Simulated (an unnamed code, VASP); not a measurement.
# MoS2 in VASP and in the unnamed code

The input INCAR:

```
  PREC = Accurate
  ENCUT = 520
  EDIFF = 1E-6
  ISMEAR = 0
  SIGMA = 0.01
  LREAL = False
  LASPH = True
  NELM = 100
  ALGO = Normal
  ISIF = 2
  LWAVE = False
  LCHARG = False
  IBRION = 2
  NSW = 50
  EDIFFG = -0.002
```

KPOINTS

```
regular mesh
0
Gamma
  8 8 8
```

The input POSCAR:

```
MoS2
1.0
    1.5709602859      0.9069943440      6.0205454126
   -1.5709602859      0.9069943440      6.0205454126
    0.0000000000     -1.8139886880      6.0205454126
Mo S
1 2
Direct
    0.0000849214      0.0000849214      0.0000849214
    0.2471019553      0.2471019553      0.2471019553
    0.4198131232      0.4198131232      0.4198131232
```

Input for the unnamed code:

```yaml
crystal:
  lattice:
    - [1.57096028594, 0.90699434398, 6.02054541261]
    - [-1.57096028594, 0.90699434398, 6.02054541261]
    - [0.0, -1.81398868795, 6.02054541261]
  atoms:
    - { symbol: Mo, position: [8.4921425e-05, 8.4921425e-05, 8.4921425e-05] }
    - { symbol: S, position: [0.247101955347, 0.247101955347, 0.247101955347] }
    - { symbol: S, position: [0.419813123228, 0.419813123228, 0.419813123228] }
kpoints:
  mp_grid: { grid: [8, 8, 8] }
scf:
  occupations: { method: fixed }
  convergence: { dr2_threshold: 1.0e-10 }
hamiltonian:
  xc: lda
  pseudopotentials: { kind: all_electron, lapw: { basis_error: 0.0005 } }
output:
  forces: true
  stress: true
  eigenstates:
    kpoints:
      - [0.0, 0.0, 0.0]
      - [-1.0e-09, -0.184342668, 0.184342667]
      - [-0.184342668, -1.0e-09, 0.184342667]
      - [-0.184342668, 0.184342667, -1.0e-09]
      - [-0.164041739, 0.500000032, 0.164041804]
      - [-0.164041739, 0.164041804, 0.500000032]
      - [0.500000032, -0.164041739, 0.164041804]
      - [0.5, 0.5, 0.5]
      - [0.0, 0.0, 0.5]
      - [0.0, 0.5, 0.0]
      - [0.5, 0.0, 0.0]
      - [0.5, 0.0, 0.5]
      - [0.5, 0.5, 0.0]
      - [0.0, 0.5, 0.5]
relax:
  f_tol: 0.002
  max_steps: 30
```

Alike in both runs: task relaxation of the atoms; functional LDA; k mesh 8 × 8 × 8; no spin polarisation.

|  | VASP | unnamed code |
| --- | --- | --- |
| version | VASP 6.6.1 | unnamed code |
| potentials or method | VASP PAW LDA potentials, release 64 (Mo_sv, S), cutoff 520 eV | all-electron LAPW, scalar-relativistic |
| occupations | gaussian, width 0.01 eV | fixed |

```tsv
	VASP	unnamed code	unnamed code less VASP
gap on the k mesh at the Fermi level, each at its own relaxed structure (eV)	0.86	0.85	-0.007
```

LDA's correlation is that of Perdew and Zunger in VASP and of Perdew and Wang (1992) in the unnamed code. The unnamed code ran all-electron here, and VASP with PAW potentials.

Time and hardware:

- unnamed code: 102 s of wall time on 2 threads of an Arm Neoverse V1, started by `dft run input.yaml --threads 2 --pin off --max-ram 6144MiB --backend cpu --events-out ev --progress --plain --runs-dir out`.

Each time is that of a single run on a host shared with other jobs, which can slow it. The unnamed code's time covers its whole relaxation, of 3 steps. The unnamed code was a development build.
